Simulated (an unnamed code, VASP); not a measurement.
## Mg3ZrN in VASP and in the unnamed code

```xyz
5
Lattice="4.4464 0.0000 0.0000 0.0000 4.4464 0.0000 0.0000 0.0000 4.4464" Properties=species:S:1:pos:R:3 pbc="T T T"
Mg    0.0000    2.2232    2.2232
Mg    2.2232    2.2232    0.0000
Mg    2.2232    0.0000    2.2232
Zr    0.0000    0.0000    0.0000
N     2.2232    2.2232    2.2232
```

Alike in both runs: functional PBE; k mesh 8 × 8 × 8; occupations gaussian, width 0.1 eV; no spin polarisation.

The unnamed code relaxed the structure, and its values are those at the end. VASP's run is a single point on that final structure, the one shown.

```csv
,VASP,unnamed code
version,VASP 6.6.1,unnamed code
potentials or method,"VASP PAW PBE potentials, release 64 (Mg, Zr_sv, N)","scalar-relativistic, plane waves, PAW"
plane-wave cutoff (eV),600,420
valence electrons in the cell,23,47
```

|  | VASP | unnamed code | unnamed code less VASP |
| --- | --- | --- | --- |
| gap on the k mesh at the Fermi level (eV) | none | none | - |
| pressure (GPa) | -0.2 | 0.0 | +0.23 |

A gap of «none» marks a metal or a gap that the smearing closes. VASP's potentials hold 23 valence electrons a cell and the unnamed code's 47, so a difference there can come from the potentials and not from the codes.

Run times:

|  | VASP | unnamed code |
| --- | --- | --- |
| wall time | not given | 12 s |
| run on | 1 core | 1 thread |
| processor | Intel Xeon 8481C | Arm Neoverse V1 |
| launch command | `mpirun -np 1 vasp_std > vasp.out` | `dft run input.yaml --threads 1 --pin off --max-ram 2560MiB --backend cpu --events-out ev --progress --plain --runs-dir out` |

Each run was timed once on a host shared with other jobs, which can slow it. The unnamed code's time covers its whole relaxation, of 2 steps. The unnamed code was a development build.
